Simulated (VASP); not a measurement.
A run of VASP 6.6.1 is set up as follows.

The input INCAR:

```
SYSTEM = ZrIBr
ALGO     = Normal         ! electronic algorithm
DIPOL    = 0.5 0.5 0.500
EDIFF    = 1E-7           ! SCF threshold, eV
EDIFFG   = -0.01          ! ionic threshold
ENCUT    = 450            ! plane-wave cutoff, eV
GGA      = PE             ! functional
GGA_COMPAT= .FALSE.      
IBRION   = 2              ! ionic algorithm
IDIPOL   = 3            
ISIF     = 2              ! what is computed and relaxed
ISMEAR   = 0              ! smearing method
IVDW     = 12             ! dispersion correction
LASPH    = .TRUE.         ! aspherical terms in the spheres
LCHARG   = .FALSE.        ! write CHGCAR
LDIPOL   = .TRUE.       
LREAL    = .FALSE.        ! projectors in reciprocal space
LWAVE    = .FALSE.        ! write WAVECAR
NELM     = 120            ! most SCF steps
NELMDL   = -8           
NELMIN   = 4            
NSW      = 60             ! ionic steps
PREC     = Accurate       ! precision mode
SIGMA    = 0.02           ! smearing width, eV
```

File KPOINTS:

```
k-points
0
G
  9 9 1
  0 0 0
```

POSCAR

```
ZrIBr
1.0
    3.7255206167      0.0000000000      0.0000000000
   -1.8627603083      3.2263954964      0.0000000000
    0.0000000000      0.0000000000     32.0000000000
Zr Br I
1 1 1
Direct
    0.0000000000      0.0000000000      0.5020350603
    0.3333333333      0.6666666667      0.5580009394
    0.3333333333      0.6666666667      0.4399640003
```

Potentials or basis: VASP PAW PBE potentials, release 64 (Zr_sv, Br, I).

Run with:

```sh
$ cat potpaw_PBE.64/Zr_sv/POTCAR potpaw_PBE.64/Br/POTCAR potpaw_PBE.64/I/POTCAR > POTCAR
$ mpirun -np 1 vasp_std > vasp.out
```

(1) Predict the dispersion energy per atom.

(2) Predict the energy gained by relaxing.

(3) Estimate the band gap on the k mesh.

Answers

(1) -0.282 eV.

(2) 2.0 meV/atom.

(3) 0.90 eV (least direct gap 1.43 eV).

Caveat: the cell differs from its parent crystal (biaxial strain +0.020); spin-orbit coupling is left out, which moves the levels of the heavy elements.

Time and hardware: the PBE+D3(BJ) relaxation behind this (3 atoms in its input) took 3.5 min (wall time) on one MPI rank of Intel Xeon 6975P-C (Granite Rapids). The host was shared, so the time is rough.
